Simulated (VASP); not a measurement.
Set up this calculation in VASP 6.6.1, as the native input.

| Quantity | Value |
| --- | --- |
| Task | single point |
| Functional | r2SCAN |
| Potentials or basis | VASP PAW PBE potentials, release 64 (Rb_sv, Zn, Br) |
| Cutoff | 550 eV |
| k mesh | 4 × 4 × 4 |
| Occupations | gaussian, width 0.01 eV |
| Spin | no spin polarisation |
| Dipole correction | no |
| Further INCAR settings | ALGO = Normal; EDIFF = 1e-06; NBANDS = 29 |

RbZnBr3:

```
CELL_PARAMETERS angstrom
5.24862 0.00000 0.00000
0.00000 5.24862 0.00000
0.00000 0.00000 5.24862
ATOMIC_POSITIONS crystal
Rb 0.00000 0.00000 0.00000
Zn 0.50000 0.50000 0.50000
Br 0.50000 0.50000 0.00000
Br 0.50000 0.00000 0.50000
Br 0.00000 0.50000 0.50000
```

The input as run:

POSCAR

```
RbZnBr3
1.0
    5.2486225810      0.0000000000      0.0000000000
    0.0000000000      5.2486225810      0.0000000000
    0.0000000000      0.0000000000      5.2486225810
Rb Zn Br
1 1 3
Direct
    0.0000000000      0.0000000000      0.0000000000
    0.5000000000      0.5000000000      0.5000000000
    0.5000000000      0.5000000000      0.0000000000
    0.5000000000      0.0000000000      0.5000000000
    0.0000000000      0.5000000000      0.5000000000
```

INCAR.step1

```
SYSTEM = RbZnBr3
PREC     = Accurate       ! precision mode
ENCUT    = 550            ! plane-wave cutoff, eV
ISMEAR   = 0              ! smearing method
SIGMA    = 0.01           ! smearing width, eV
LREAL    = .FALSE.        ! projectors in reciprocal space
LASPH    = .TRUE.         ! aspherical terms in the spheres
NELM     = 120            ! most SCF steps
NBANDS   = 29             ! bands
GGA      = PE             ! functional
ALGO     = Normal         ! electronic algorithm
EDIFF    = 1E-5           ! SCF threshold, eV
LWAVE    = .TRUE.         ! write WAVECAR
LCHARG   = .FALSE.        ! write CHGCAR
GGA_COMPAT= .FALSE.
```

INCAR.step2

```
SYSTEM = RbZnBr3
PREC     = Accurate       ! precision mode
ENCUT    = 550            ! plane-wave cutoff, eV
EDIFF    = 1E-6           ! SCF threshold, eV
ISMEAR   = 0              ! smearing method
SIGMA    = 0.01           ! smearing width, eV
LREAL    = .FALSE.        ! projectors in reciprocal space
LASPH    = .TRUE.         ! aspherical terms in the spheres
NELM     = 120            ! most SCF steps
ALGO     = Normal         ! electronic algorithm
ISIF     = 2              ! what is computed and relaxed
LWAVE    = .FALSE.        ! write WAVECAR
LCHARG   = .FALSE.        ! write CHGCAR
METAGGA  = R2SCAN         ! meta-GGA
LMIXTAU  = .TRUE.       
NBANDS   = 29             ! bands
ISTART   = 1            
GGA_COMPAT= .FALSE.
```

KPOINTS

```
regular mesh
0
G
  4 4 4
  0 0 0
```

Potentials or basis: VASP PAW PBE potentials, release 64 (Rb_sv, Zn, Br).

Run with:

```console
$ cat potpaw_PBE.64/Rb_sv/POTCAR potpaw_PBE.64/Zn/POTCAR potpaw_PBE.64/Br/POTCAR > POTCAR
$ cp INCAR.step1 INCAR
$ mpirun -np 1 vasp_std > vasp.out
$ cp INCAR.step2 INCAR
$ mpirun -np 1 vasp_std > vasp.out
```

It gave:

| Property | Result |
| --- | --- |
| Pressure | 0.0 GPa |
| Band gap on the k mesh | 0.77 eV (least direct gap 1.25 eV) |

Caveat: semilocal functionals underestimate gaps, and a narrow one can read as zero; the PAW data sets were made with another functional, which shifts forces and pressure a little.

It took 2.5 min on 1 thread of Intel(R) Xeon(R) Processor (Emerald Rapids), on a shared host, peak memory 0.29 GiB.
